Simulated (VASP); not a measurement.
# Ge: single point with PBEsol

Ge:

```
CELL_PARAMETERS angstrom
4.24441 0.00000 0.00000
-2.12221 3.25965 0.00000
0.00000 0.00000 13.14505
ATOMIC_POSITIONS crystal
Ge 0.00000 0.00000 0.40681
Ge 0.00000 0.00000 0.59319
Ge 0.00000 0.00000 0.90681
Ge 0.00000 0.00000 0.09319
Ge 0.33333 0.66667 0.34414
Ge 0.66667 0.33333 0.65586
Ge 0.66667 0.33333 0.84414
Ge 0.33333 0.66667 0.15586
```

This cell differs from its parent crystal: strain +0.0600 x Voigt [1, -1, 0, 0, 0, 0].

| Item | Value |
| --- | --- |
| Program | VASP 6.6.1 |
| Task | single point |
| Functional | PBEsol |
| Potentials or basis | VASP PAW PBE potentials, release 64 (Ge_d) |
| Cutoff | 520 eV |
| k mesh | 12 × 12 × 4 |
| Occupations | gaussian, width 0.15 eV |
| Spin | no spin polarisation |

The pressure is 1.0 GPa. The largest force is 1.120 eV/Å and the band gap on the k mesh is zero (bands 56 and 57 overlap by 0.35 eV).

Forces on the atoms (eV/Å):
```
Ge   0.000 -1.091  0.150
Ge   0.000  1.091 -0.150
Ge   0.000  1.091  0.150
Ge   0.000 -1.091 -0.150
Ge   0.000  1.111 -0.142
Ge   0.000 -1.111  0.142
Ge   0.000 -1.111 -0.142
Ge   0.000  1.111  0.142
```

Stress tensor (GPa, compression positive):
```
-6.78  0.00  0.00
 0.00  9.69  0.00
 0.00  0.00  0.11
```

Levels at points of the mesh, in eV from the Fermi level:
| k point | band 53 | band 54 | band 55 | band 56 | band 57 | band 58 | band 59 | band 60 |
| --- | --- | --- | --- | --- | --- | --- | --- | --- |
| (0.00, 0.00, 0.00) | -0.60 | -0.03 | -0.01 | 0.08 | 0.09 | 0.26 | 0.33 | 0.80 |
| (0.50, 0.00, 0.00) | -2.04 | -1.90 | -1.49 | -0.91 | 0.51 | 0.59 | 1.11 | 1.92 |
| (0.00, 0.50, 0.00) | -2.88 | -2.21 | -1.89 | -1.81 | -0.20 | -0.01 | 0.01 | 0.85 |
| (0.00, 0.00, 0.50) | -0.28 | -0.28 | -0.16 | -0.16 | 0.23 | 0.23 | 1.05 | 1.05 |
| (0.50, 0.00, 0.50) | -2.25 | -2.25 | -1.25 | -1.25 | 1.13 | 1.13 | 1.76 | 1.76 |
| (0.00, 0.50, 0.50) | -2.51 | -2.51 | -2.25 | -2.25 | 0.10 | 0.10 | 0.67 | 0.67 |

Run time: 15 min on 4 MPI ranks on Oxide Virtual Turin-like Processor, on a shared host, peak memory 0.99 GiB a rank.

Caveat: the cell differs from its parent crystal (strain +0.0600 x Voigt [1, -1, 0, 0, 0, 0]); the stress differs along the axes, from -7 to 10 GPa; semilocal functionals underestimate gaps, and a narrow one can read as zero; the PAW data sets were made with another functional, which shifts forces and pressure a little.
